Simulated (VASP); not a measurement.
# YInO4 (P1) in VASP: single point with r2SCAN

Aim: the single point of YInO4 with r2SCAN.

Everything below comes from runs of VASP 6.6.1. Logs are shortened: lines on timing, memory, paths and dates and some standing lists are left out, and cuts for length are marked.

### 1 The cell of the first run

The typed cell holds 12 atoms: a = 5.363 Å, b = 5.671 Å, c = 5.329 Å, α = 88.63°, β = 96.14°, γ = 89.64°.

### 2 Single point, r2SCAN

Input file POSCAR:

```
YInO4
1.0
    5.3634212600      0.0170300100      0.0058607300
    0.0175212800      5.6703755900      0.0704748900
   -0.5756210800      0.0638153400      5.2970835900
Y O In
2 8 2
Direct
    0.2494580000      0.7784360000      0.0438490000
    0.7531920000      0.2379880000      0.0159230000
    0.5086010000      0.4280590000      0.2654750000
    0.0048210000      0.4278250000      0.7271650000
    0.5246100000      0.5746360000      0.7089870000
    0.9797170000      0.5873910000      0.2557000000
    0.0773840000      0.0762120000      0.2398000000
    0.4376550000      0.0747450000      0.7436800000
    0.8674380000      0.9268900000      0.7897380000
    0.5887510000      0.9367840000      0.2259240000
    0.2390840000      0.2760300000      0.4747090000
    0.7693510000      0.7279330000      0.5145340000
```

Input file INCAR.step1:

```
SYSTEM = YInO4
PREC = Accurate ; ENCUT = 520
ISMEAR = -5 ; SIGMA = 0.1116
LREAL = .False. ; LASPH = .True.
NELM = 100 ; LMAXMIX = 4
NBANDS = 60 ; GGA = PE
ALGO = Normal ; EDIFF = 1E-4
LWAVE = .True. ; LCHARG = .False.
```

Input file INCAR.step2:

```
SYSTEM = YInO4
PREC = Accurate ; ENCUT = 520
EDIFF = 1E-7 ; ISMEAR = -1
SIGMA = 0.1116 ; LREAL = .False.
LASPH = .True. ; NELM = 100
ALGO = Normal ; ISIF = 2
LWAVE = .False. ; LCHARG = .False.
LMAXMIX = 4 ; METAGGA = R2SCAN
LMIXTAU = .True. ; LORBIT = 11
NBANDS = 60 ; ISTART = 1
```

Input file KPOINTS:

```
Automatic mesh
0
Gamma
  4 3 4
  0 0.5 0
```

Potentials or basis: VASP PAW PBE potentials, release 64 (Y_sv, O, In_d).

Command:

```bash
cat potpaw_PBE.64/Y_sv/POTCAR potpaw_PBE.64/O/POTCAR potpaw_PBE.64/In_d/POTCAR > POTCAR
cp INCAR.step1 INCAR
mpirun -np 1 vasp_std > vasp.out
cp INCAR.step2 INCAR
mpirun -np 1 vasp_std > vasp.out
```

OUTCAR:

```text
SYSTEM = YInO4
   PREC = Accurate
   ENCUT = 520
   EDIFF = 1E-7
   ISMEAR = -1
   LREAL = .False.
   LASPH = .True.
   NELM = 100
   ISIF = 2
   METAGGA = R2SCAN
   LORBIT = 11
   ISTART = 1

 ion  position               nearest neighbor table
   1  0.249  0.778  0.044-  10 2.18   6 2.20   7 2.25   9 2.46   8 2.58   3 2.60   5 2.71   4 2.87
                            12 3.55  11 3.62  12 3.63  11 3.68   2 3.70   2 3.78  12 3.79   2 4.07
   2  0.753  0.238  0.016-   7 2.18   3 2.25  10 2.26   9 2.28   8 2.32   4 2.39   6 2.62   5 2.69
                            11 3.39   1 3.70  11 3.77   1 3.78  12 3.82  12 3.87  11 3.88  12 3.89
   3  0.509  0.428  0.265-  11 2.10   2 2.25  12 2.52   1 2.60
   4  0.005  0.428  0.727-  11 2.13  12 2.31   2 2.39   1 2.87
   5  0.525  0.575  0.709-  12 1.95  11 2.55   2 2.69   1 2.71
   6  0.980  0.587  0.256-  12 2.05   1 2.20  11 2.44   2 2.62
   7  0.077  0.076  0.240-  11 1.86   2 2.18   1 2.25
   8  0.438  0.075  0.744-  11 2.02   2 2.32   1 2.58
   9  0.867  0.927  0.790-  12 1.90   2 2.28   1 2.46
  10  0.589  0.937  0.226-  12 2.07   1 2.18   2 2.26
  11  0.239  0.276  0.475-   7 1.86   8 2.02   3 2.10   4 2.13   6 2.44   5 2.55   2 3.39  12 3.61
                             1 3.62   1 3.68   2 3.77  12 3.83   2 3.88   1 4.09   2 4.09
  12  0.769  0.728  0.515-   9 1.90   5 1.95   6 2.05  10 2.07   4 2.31   3 2.52   1 3.55  11 3.61
                             1 3.63   1 3.79   2 3.82  11 3.83   2 3.87   2 3.89   2 3.99   1 4.19

  LATTYP: Found a triclinic cell.
 ALAT       =     5.3286496024
 B/A-ratio  =     1.4927488245
 C/A-ratio  =     1.7306042193
 COS(alpha) =     0.0022088172
 COS(beta)  =     0.5304152751
 COS(gamma) =     0.7419849137

  Lattice vectors:

 A1 = (   0.5756210800,  -0.0638153400,  -5.2970835900)
 A2 = (   5.9390423400,  -0.0467853300,  -5.2912228600)
 A3 = (  -4.8053214600,  -5.7512209400,  -5.3734192100)

Analysis of symmetry for initial positions (statically):
=====================================================================
 Subroutine PRICEL returns:
 Original cell was already a primitive cell.

 Routine SETGRP: Setting up the symmetry group for a
 triclinic supercell.

 Subroutine GETGRP returns: Found  1 space group operations
 (whereof  1 operations were pure point group operations)
 out of a pool of  2 trial point group operations.

The static configuration has the point symmetry C_1 .

Analysis of symmetry for dynamics (positions and initial velocities):
=====================================================================
 Subroutine PRICEL returns:
 Original cell was already a primitive cell.

[... 158 lines left out ...]
 non-spin polarized calculation
  energy-cutoff  :      520.00
  volume of cell :      161.09
 maximum number of plane-waves:      4360
   NGX = 19   NGY = 21   NGZ = 19

 number of electron      96.0000001 magnetization

 Free energy of the ion-electron system (eV)
  ---------------------------------------------------
  ext. energy  EPLUGINS =         0.00000000
  ---------------------------------------------------
  free energy    TOTEN  =      -154.92367568 eV

  energy without entropy =     -154.29897660  energy(sigma->0) =     -154.61132614

 E-fermi :   2.1837     XC(G=0): -11.1944

 val. band max:        2.1817954399   @ k =   0.5000   0.5000   0.0000
 cond. band min:       2.1848859773   @ k =   0.2500   0.5000  -0.0000
 fundamental gap:      0.0030905374
 Fermi energy:         2.1836987582

 k-point     1 :       0.0000    0.1667    0.0000
  band No.  band energies     occupation
      1     -38.9671      2.00000
      2     -38.2656      2.00000
      3     -18.8033      2.00000
      4     -18.7440      2.00000
      5     -18.6263      2.00000
      6     -18.0560      2.00000
[... 1501 lines left out ...]
     59      11.2735      0.00000
     60      11.4491      0.00000

 [... further k-points ...]

------------------------ aborting loop because EDIFF is reached ----------------------------------------

  FORCE on cell =-STRESS in cart. coord.  units (eV):
  Direction    XX          YY          ZZ          XY          YZ          ZX
  --------------------------------------------------------------------------------------
  -------------------------------------------------------------------------------------
  Total        4.4974885      2.7748439     10.5418329      4.8068427      4.0492778      2.7474463
  in kB       44.7311072     27.5980337    104.8469287     47.8078809     40.2732943     27.3255423
  external PRESSURE =      59.0586899 kB  Pullay stress =       0.0000000 kB

 VOLUME and BASIS-vectors are now :
 -----------------------------------------------------------------------------
  energy-cutoff  :      520.00
  volume of cell :      161.09
      direct lattice vectors                 reciprocal lattice vectors
     5.363421260  0.017030010  0.005860730     0.186428636 -0.000827971  0.020268717
     0.017521280  5.670375590  0.070474890    -0.000557669  0.176384047 -0.002185545
    -0.575621080  0.063815340  5.297083590    -0.000198846 -0.002345780  0.188789778

 POSITION                                       TOTAL-FORCE (eV/Angst)
 -----------------------------------------------------------------------------------
      1.32635      4.42107      0.28859         0.206402     -0.251770     -1.330158
      4.03469      1.36332      0.10553        -0.268961      0.806450     -0.945992
      2.58253      2.45286      1.43939        -0.519473      0.821572     -0.608903
     -0.38522      2.47241      3.88203         0.235253      0.237470      0.687828
      2.41566      3.31258      3.79914        -2.541179     -1.427315      1.995985
      5.11774      3.36373      1.40160         0.936536     -1.076669     -0.598577
      0.27834      0.44877      1.27607        -1.075716     -2.785811     -2.489567
      1.92056      0.47874      3.94717        -0.174217     -0.821113      1.104897
      4.21409      5.32098      4.25371         1.629797      1.882782      2.337790
      3.04409      5.33636      1.26621        -0.515375      0.139288      0.254899
      1.01389      1.59956      2.53543         1.290339      3.822135      2.750061
      3.84293      4.17359      2.78134         0.796595     -1.347019     -3.158265
 -----------------------------------------------------------------------------------
    total drift:                                0.001112      0.000380      0.000443

  FREE ENERGIE OF THE ION-ELECTRON SYSTEM (eV)
  ---------------------------------------------------
  free  energy   TOTEN  =      -154.9236756774 eV

  energy  without entropy=     -154.2989766004  energy(sigma->0) =     -154.61132614

 total charge

# of ion       s       p       d       f       tot
--------------------------------------------------
    1        2.154   6.380   0.861   0.123   9.518
    2        2.164   6.456   0.932   0.147   9.699
    3        1.583   3.375   0.000   0.000   4.958
    4        1.583   3.341   0.000   0.000   4.924
    5        1.590   3.326   0.000   0.000   4.916
    6        1.580   3.417   0.000   0.000   4.997
    7        1.576   3.526   0.000   0.000   5.102
    8        1.587   3.340   0.000   0.000   4.927
    9        1.586   3.403   0.000   0.000   4.989
   10        1.582   3.428   0.000   0.000   5.009
   11        0.678   0.823  10.104   0.000  11.605
   12        0.676   0.859  10.128   0.000  11.664
--------------------------------------------------
tot         18.340  41.675  22.025   0.270  82.309
```

OUTCAR.step1:

```text
SYSTEM = YInO4
   PREC = Accurate
   ENCUT = 520
   ISMEAR = -5
   LREAL = .False.
   LASPH = .True.
[... 1783 lines left out ...]
      3.04409      5.33636      1.26621        -0.570819      0.201745      0.123534
      1.01389      1.59956      2.53543         1.172061      3.696534      2.649000
      3.84293      4.17359      2.78134         0.904411     -1.254528     -3.123315
 -----------------------------------------------------------------------------------
    total drift:                               -0.000162     -0.003257      0.003236

  FREE ENERGIE OF THE ION-ELECTRON SYSTEM (eV)
  ---------------------------------------------------
  free  energy   TOTEN  =       -76.4313969352 eV

  energy  without entropy=      -76.4313969352  energy(sigma->0) =      -76.43139694
```

OSZICAR.step1:

```text
N       E                     dE             d eps       ncg     rms          rms(c)
DAV:   1     0.126276283016E+04    0.12628E+04   -0.45584E+04  3120   0.191E+03
[... 14 lines left out ...]
DAV:  16    -0.764739593042E+02   -0.15928E-01   -0.19872E-01  4940   0.177E+00    0.334E+00
DAV:  17    -0.764500709112E+02    0.23888E-01   -0.11450E-01  4872   0.145E+00    0.221E+00
DAV:  18    -0.764396258145E+02    0.10445E-01   -0.33026E-02  4652   0.977E-01    0.144E+00
DAV:  19    -0.764338753285E+02    0.57505E-02   -0.11357E-02  4164   0.495E-01    0.879E-01
DAV:  20    -0.764317443821E+02    0.21309E-02   -0.10566E-02  4136   0.360E-01    0.453E-01
DAV:  21    -0.764314886860E+02    0.25570E-03   -0.25242E-03  3584   0.198E-01    0.288E-01
DAV:  22    -0.764314906562E+02   -0.19702E-05   -0.19139E-03  2796   0.166E-01    0.264E-01
DAV:  23    -0.764313969352E+02    0.93721E-04   -0.31373E-04  1868   0.958E-02
   1 F= -.76431397E+02 E0= -.76431397E+02  d E =0.000000E+00
```

It took 29 min on 1 thread of Intel Xeon Platinum 8259CL at 2.50GHz (Skylake/Cascade Lake), shared host; peak memory 0.41 GiB.

Results:

```yaml
Free_energy: -154.9237 eV
Pressure: 5.9 GPa
Largest_force: 4.882 eV/Å
Band_gap_on_the_k_mesh: zero (bands 48 and 49 overlap by 0.21 eV)
Valence_electrons_inside_the_program's_atomic_spheres: Y 9.52, 9.70; O 4.96, 4.92, 5.00, 5.10, 4.93, 4.99, 5.01 (each value once); In 11.61, 11.66
```

Forces on the atoms (eV/Å):
```
Y    0.206 -0.252 -1.330
Y   -0.269  0.806 -0.946
O   -0.519  0.822 -0.609
O    0.235  0.237  0.688
O   -2.541 -1.427  1.996
O    0.937 -1.077 -0.599
O   -1.076 -2.786 -2.490
O   -0.174 -0.821  1.105
O    1.630  1.883  2.338
O   -0.515  0.139  0.255
In   1.290  3.822  2.750
In   0.797 -1.347 -3.158
```

Stress tensor (GPa, compression positive):
```
 4.47  4.78  2.73
 4.78  2.76  4.03
 2.73  4.03 10.48
```

Levels at points of the mesh, in eV from the Fermi level:
```tsv
k point	band 45	band 46	band 47	band 48	band 49	band 50	band 51	band 52
(0.00, 0.50, 0.00)	-0.31	-0.08	-0.06	-0.05	0.08	0.28	6.39	6.64
(0.50, 0.50, 0.00)	-0.44	-0.37	-0.23	-0.11	0.00	0.08	6.35	6.94
(0.00, 0.50, 0.50)	-0.44	-0.33	-0.19	-0.06	0.01	0.10	6.42	6.66
(0.50, 0.50, 0.50)	-0.53	-0.42	-0.35	-0.29	-0.16	0.04	6.78	6.84
```

Caveat: the k points lie up to 0.37 Å⁻¹ apart; the PAW data sets were made with another functional, which shifts forces and pressure a little; spin-orbit coupling is left out, which moves the levels of the heavy elements.
